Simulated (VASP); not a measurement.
Na15S8 (a cell with a defect), 23 atoms in the cell. The cell holds a defect, 23 atoms: a = 9.190 Å, b = 9.190 Å, c = 9.190 Å, α = 60.00°, β = 60.00°, γ = 60.00°.  This cell differs from its parent crystal: atoms taken out.

- Program: VASP 6.6.1
- Task: electric field gradients
- Functional: r2SCAN
- Potentials or basis: VASP PAW PBE potentials, release 64 (Na_pv, S)
- Cutoff: 520 eV
- k mesh: 3 × 3 × 3
- Occupations: fermi-dirac, width 0.01 eV
- Spin: no spin polarisation
- Dipole correction: no
- Charge: -1
- Further INCAR settings: LREAL = Auto; ALGO = Normal; EDIFF = 1e-08; NBANDS = 94; NELECT = 154.0

Potentials or basis: VASP PAW PBE potentials, release 64 (Na_pv, S).

Launch:

```bash
$ cat potpaw_PBE.64/Na_pv/POTCAR potpaw_PBE.64/S/POTCAR > POTCAR
$ cp INCAR.step1 INCAR
$ mpirun -np 1 vasp_std > vasp.out
$ cp INCAR.step2 INCAR
$ mpirun -np 1 vasp_std > vasp.out
```

Hardware: 1 thread of Intel(R) Xeon(R) Platinum 8275CL CPU @ 3.00GHz (Skylake/Cascade Lake), with other jobs on the host.

Task: Estimate the wall time of this run.

Result: It took 45 min on 1 thread of Intel(R) Xeon(R) Platinum 8275CL CPU @ 3.00GHz (Skylake/Cascade Lake), with other jobs on the host, peak memory 0.85 GiB. Counts: k points 4.
